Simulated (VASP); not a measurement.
GdMn2Si2, 5 atoms in the cell. It takes space group I4/mmm (No. 139, tetragonal). The conventional cell has a = 3.924 Å, b = 3.924 Å, c = 10.081 Å, α = 90.00°, β = 90.00°, γ = 90.00°. Gd (site symmetry 4/mmm) has 10 Si at 3.05 to 3.76 Å and 8 Mn at 3.19 Å and 4 Gd at 3.92 Å within 4.0 Å. Within 3.2 Å of Mn (site symmetry -4m2) lie 4 Si at 2.32 Å and 4 Mn at 2.77 Å and 4 Gd at 3.19 Å. Si (site symmetry 4mm) has 4 Mn at 2.32 Å and 1 Si at 2.55 Å and 4 Gd at 3.05 Å within 3.1 Å. 

```yaml
Program: VASP 6.6.1
Task: single point
Functional: PBEsol
Potentials_or_basis: VASP PAW PBE potentials, release 64 (Gd, Mn_pv, Si)
Cutoff: 600 eV
k_mesh: 6 × 6 × 6
Occupations: gaussian, width 0.1 eV
Spin: collinear spin, ferromagnetic start
Starting_moments: "[7.0, 3.5, 3.5, 0.0, 0.0] μB"
Hubbard_terms: Gd f U = 6.0 eV
Dipole_correction: no
Further_INCAR_settings: ALGO = Normal; EDIFF = 1e-06; NBANDS = 38
```

Potentials or basis: VASP PAW PBE potentials, release 64 (Gd, Mn_pv, Si).

Launch:

```bash
$ cat potpaw_PBE.64/Gd/POTCAR potpaw_PBE.64/Mn_pv/POTCAR potpaw_PBE.64/Si/POTCAR > POTCAR
$ mpirun -np 1 vasp_std > vasp.out
```

Hardware: 1 thread of Intel Xeon 8259CL (shared host).

**Question.** How long does it take, and how much memory?

**Answer.** It took 19 min on 1 thread of Intel Xeon 8259CL, with other jobs on the host, peak memory 0.54 GiB. Counts: scf iterations 22, k points 30.
